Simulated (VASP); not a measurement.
Wanted: the native input for a VASP 6.6.1 run.

```yaml
Task: single point
Functional: r2SCAN
Potentials_or_basis: VASP PAW PBE potentials, release 64 (Hf_pv, N)
Cutoff: 520 eV
k_mesh: 1 × 1 × 1
Occupations: gaussian, width 0.1 eV
Spin: no spin polarisation
Dipole_correction: no
Further_INCAR_settings: ALGO = Normal; EDIFF = 1e-06; NBANDS = 34
```

The system is Hf2N.

```
CELL_PARAMETERS angstrom
5.36940 0.06761 -0.01008
0.06761 5.34101 -0.02194
-0.00615 -0.01339 3.27972
ATOMIC_POSITIONS crystal
Hf 0.30514 0.31552 0.00229
Hf 0.71498 0.70473 0.99322
Hf 0.79143 0.20864 0.48451
Hf 0.20563 0.80248 0.50196
N 0.00258 0.00491 0.98263
N 0.50186 0.50260 0.52120
```

These files were run (other wordings do the same):

POSCAR

```
Hf2N
1.0
    5.3693977654      0.0676091837     -0.0100803791
    0.0676091837      5.3410076941     -0.0219378807
   -0.0061511044     -0.0133866191      3.2797232594
Hf N
4 2
Direct
    0.3051421287      0.3155232424      0.0022894410
    0.7149827838      0.7047324257     -0.0067798012
    0.7914297399      0.2086445349      0.4845145773
    0.2056250317      0.8024808480      0.5019572923
    0.0025836130      0.0049123148     -0.0173675411
    0.5018637063      0.5025965176      0.5211968231
```

INCAR.step1

```
SYSTEM = Hf2N
PREC     = Accurate       ! precision mode
ENCUT    = 520            ! plane-wave cutoff, eV
ISMEAR   = 0              ! smearing method
SIGMA    = 0.1            ! smearing width, eV
LREAL    = .FALSE.        ! projectors in reciprocal space
LASPH    = .TRUE.         ! aspherical terms in the spheres
NELM     = 100            ! most SCF steps
NBANDS   = 34             ! bands
GGA      = PE             ! functional
ALGO     = Normal         ! electronic algorithm
EDIFF    = 1E-4           ! SCF threshold, eV
LWAVE    = .TRUE.         ! write WAVECAR
LCHARG   = .FALSE.        ! write CHGCAR
```

INCAR.step2

```
SYSTEM = Hf2N
PREC     = Accurate       ! precision mode
ENCUT    = 520            ! plane-wave cutoff, eV
EDIFF    = 1E-6           ! SCF threshold, eV
ISMEAR   = 0              ! smearing method
SIGMA    = 0.1            ! smearing width, eV
LREAL    = .FALSE.        ! projectors in reciprocal space
LASPH    = .TRUE.         ! aspherical terms in the spheres
NELM     = 100            ! most SCF steps
ALGO     = Normal         ! electronic algorithm
ISIF     = 2              ! what is computed and relaxed
LWAVE    = .FALSE.        ! write WAVECAR
LCHARG   = .TRUE.         ! write CHGCAR
METAGGA  = R2SCAN         ! meta-GGA
LMIXTAU  = .TRUE.       
LELF     = .TRUE.         ! ELF
LVHAR    = .TRUE.       
NBANDS   = 34             ! bands
ISTART   = 1
```

KPOINTS

```
regular mesh
0
G
  1 1 1
  0 0 0
```

Potentials or basis: VASP PAW PBE potentials, release 64 (Hf_pv, N).

Run with:

```sh
$ cat potpaw_PBE.64/Hf_pv/POTCAR potpaw_PBE.64/N/POTCAR > POTCAR
$ cp INCAR.step1 INCAR
$ mpirun -np 1 vasp_gam > vasp.out
$ cp INCAR.step2 INCAR
$ mpirun -np 1 vasp_gam > vasp.out
```

Results of the run:

| Item | Value |
| --- | --- |
| Pressure | 6.5 GPa |
| Largest force | 3.031 eV/Å |
| Band gap on the k mesh | 0.18 eV |

Caveat: the k points lie up to 1.92 Å⁻¹ apart; the PAW data sets were made with another functional, which shifts forces and pressure a little; spin-orbit coupling is left out, which moves the levels of the heavy elements.

Run time: 29 s on 1 thread of AMD EPYC 9R45 96-Core Processor (Zen 5), with other jobs on the host, peak memory 0.16 GiB.
